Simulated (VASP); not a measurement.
BiTe, 2 atoms in the cell. It takes space group R-3m (No. 166, trigonal). Conventional cell: a = 4.845 Å, b = 4.845 Å, c = 10.474 Å, α = 90.00°, β = 90.00°, γ = 120.00°. Bi (site symmetry -3m) has 6 Te at 3.30 Å within 4.3 Å. Te (site symmetry -3m) has 6 Bi at 3.30 Å within 4.3 Å.  This cell differs from its parent crystal: strain +0.0525 x Voigt [0, 0, 1, 0, 0, 0].

| Property | Result |
| --- | --- |
| Program | VASP 6.6.1 |
| Task | single point |
| Functional | PBE |
| Potentials or basis | VASP PAW PBE potentials, release 64 (Bi_d, Te) |
| Cutoff | 520 eV |
| k mesh | 12 × 12 × 12 |
| Occupations | gaussian, width 0.15 eV |
| Spin | no spin polarisation |
| Dipole correction | no |
| Further INCAR settings | ALGO = Normal; EDIFF = 1e-06; NBANDS = 18 |

Potentials or basis: VASP PAW PBE potentials, release 64 (Bi_d, Te).

Launch:

```console
$ cat potpaw_PBE.64/Bi_d/POTCAR potpaw_PBE.64/Te/POTCAR > POTCAR
$ mpirun -np 1 vasp_std > vasp.out
```

Hardware: 1 thread of Intel(R) Xeon(R) 6975P-C (Granite Rapids) (shared host).

Task: How long does it take, and how much memory?

Result: Wall time 97 s on 1 thread of Intel(R) Xeon(R) 6975P-C (Granite Rapids), with other jobs on the host, peak memory 0.38 GiB. Counts: scf iterations 13, k points 189.
